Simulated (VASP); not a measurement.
## GaN: single point with PBE

GaN:

```
Ga N
1.0
     3.18000    0.00000    0.00000
    -1.59000    2.75396    0.00000
     0.00000    0.00000    5.16600
Ga N
2 2
Direct
  0.46492 0.81164 0.91765
  0.51942 0.10966 0.59115
  0.25029 0.67599 0.38497
  0.76536 0.40272 0.85624
```

This cell differs from its parent crystal: atoms moved at random.

```yaml
Program: VASP 6.6.1
Task: single point
Functional: PBE
Potentials_or_basis: VASP PAW PBE potentials, release 64 (Ga_d, N)
Cutoff: 520 eV
k_mesh: 12 × 12 × 6
Occupations: gaussian, width 0.05 eV
Spin: no spin polarisation
Dipole_correction: no
Further_INCAR_settings: ALGO = Normal; EDIFF = 1e-07; NBANDS = 26
```

* Pressure: 68.2 GPa
* Largest force: 19.128 eV/Å
* Band gap on the k mesh: zero (bands 18 and 19 overlap by 0.14 eV)

Forces in eV/Å, atoms in the order of the input:
```
Ga    1.638 -11.481  14.841
Ga   -1.760   8.007 -17.282
N    -0.577  -5.888  -4.066
N     0.700   9.363   6.508
```

Stress tensor (GPa, compression positive):
```
 15.05   0.95  21.54
  0.95  88.57   3.64
 21.54   3.64 101.00
```

Levels at points of the mesh, in eV from the Fermi level:
```
           k point  band 15  band 16  band 17  band 18  band 19  band 20  band 21  band 22
(0.00, 0.00, 0.00)    -4.12    -2.89    -1.09    -0.19     0.13     3.01     4.99     5.86
(0.50, 0.00, 0.00)    -6.25    -4.41    -3.96    -0.81     0.16     3.87     4.98     5.86
(0.00, 0.50, 0.00)    -6.26    -5.22    -3.55    -1.15     2.08     3.12     4.93     6.31
(0.50, 0.50, 0.00)    -6.04    -4.18    -3.33    -1.05     0.23     2.34     4.32     6.04
(0.00, 0.00, 0.50)    -4.64    -4.07    -0.62     0.09     0.59     3.87     3.94     5.08
(0.50, 0.00, 0.50)    -6.24    -3.71    -1.94    -0.75    -0.05     1.70     4.33     6.26
(0.00, 0.50, 0.50)    -6.31    -4.07    -2.21    -1.15     0.92     2.10     4.70     7.08
(0.50, 0.50, 0.50)    -6.00    -4.54    -3.02    -1.06     0.84     2.41     4.62     5.31
```

Run time: 8.8 min on 1 thread of Intel Xeon 8259CL (shared host), peak memory 0.49 GiB.

Caveat: the cell differs from its parent crystal (atoms moved at random); the cell stands under pressure; semilocal functionals underestimate gaps, so a narrow gap can read as zero; forces of over 1 eV/Å act on the atoms, so gaps and moduli don't describe the material at rest.
